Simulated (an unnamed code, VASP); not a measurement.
Two plane-wave programs on TaW5

```
Ta W
1.0
     3.19846    0.00000    0.00000
     0.00000    3.19846    0.00000
     0.00000    0.00000    9.63334
Ta W
1 5
Cartesian
  1.5992 1.5992 4.8167
  0.0000 0.0000 0.0000
  1.5992 1.5992 1.5921
  0.0000 0.0000 3.1652
  0.0000 0.0000 6.4682
  1.5992 1.5992 8.0413
```

Alike in both runs: functional PBE; k mesh 12 × 12 × 4; occupations gaussian, width 0.1 eV; no spin polarisation.

The unnamed code relaxed the structure, and its values are those at the end. VASP's run is a single point on that final structure, the one shown.

|  | VASP | unnamed code |
| --- | --- | --- |
| version | VASP 6.6.1 | unnamed code |
| potentials or method | VASP PAW PBE potentials, release 64 (Ta_pv, W_sv) | scalar-relativistic, plane waves, PAW |
| plane-wave cutoff (eV) | 520 | 420 |
| valence electrons in the cell | 81 | 83 |

|  | VASP | unnamed code | unnamed code less VASP |
| --- | --- | --- | --- |
| gap on the k mesh at the Fermi level (eV) | none | none | - |
| pressure (GPa) | 0.4 | 0.0 | -0.42 |
| rms of the force components (eV/Å) | 0.005 | 0.001 | -0.0038 |

A gap of «none» marks a metal or a gap that the smearing closes. The functional is the same, so the differences come from potentials, cutoffs and numerics. VASP's potentials hold 81 valence electrons a cell and the unnamed code's 83, so a difference there can come from the potentials and not from the codes.

Neither program's run includes spin-orbit coupling.

Run times:

|  | unnamed code | VASP |
| --- | --- | --- |
| wall time | 13 s | not given |
| run on | 4 threads | 1 core |
| processor | Intel Xeon Platinum 8259CL (Skylake/Cascade Lake) | Intel Xeon Platinum 8488C (Sapphire Rapids) |
| launch command | `dft run input.yaml --threads 4 --pin off --max-ram 8192MiB --backend cpu --events-out ev --progress --plain --runs-dir out` | `mpirun -np 1 vasp_std > vasp.out` |

Each run was timed once on a host shared with other jobs, which can slow it. The unnamed code's time covers its whole relaxation, of 2 steps. The unnamed code was a development build. These times show the scale of the cost.
